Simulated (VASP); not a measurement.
A run of VASP 6.6.1:

INCAR

```
PREC = Accurate ; ENCUT = 520
EDIFF = 1E-6 ; ISMEAR = 0
SIGMA = 0.05 ; LREAL = F
LASPH = T ; NELM = 120
ALGO = Normal ; ISIF = 2
LWAVE = F ; LCHARG = F
LDIPOL = T ; IDIPOL = 3
DIPOL = 0.5 0.5 0.395 ; GGA = PE
IVDW = 12 ; NBANDS = 50
GGA_COMPAT = F ; NELMDL = -8
```

File KPOINTS:

```
Automatic mesh
0
Gamma
  7 7 1
```

File POSCAR:

```
SnO
1.0
    3.8201528543      0.0002954551      0.0000000000
   -0.0003145191      3.8201528528      0.0000000000
    0.0000000000      0.0000000000     22.2260743460
Sn O
4 4
Direct
    0.9999452911      0.9999452911      0.2024649036
    0.4999452911      0.4999452911      0.3087831466
    0.7499452911      0.7499452911      0.4820031197
    1.2499452911      1.2499452911      0.5883213627
    0.9999461074      0.4999461074      0.2556240251
    0.4999461074      0.9999461074      0.2556240251
    0.7499444748      1.2499444748      0.5351622412
    1.2499444748      0.7499444748      0.5351622412
```

Potentials or basis: VASP PAW PBE potentials, release 64 (Sn_d, O).

The run is started by

```console
$ cat potpaw_PBE.64/Sn_d/POTCAR potpaw_PBE.64/O/POTCAR > POTCAR
$ mpirun -np 1 vasp_std > vasp.out
```

Hardware: 1 thread of Oxide Virtual Turin-like Processor (shared host).

Question: How long does it take, and how much memory?

Answer: It took 11 min on 1 thread of Oxide Virtual Turin-like Processor, with other jobs on the host, peak memory 0.42 GiB. Counts: scf iterations 26, k points 16.
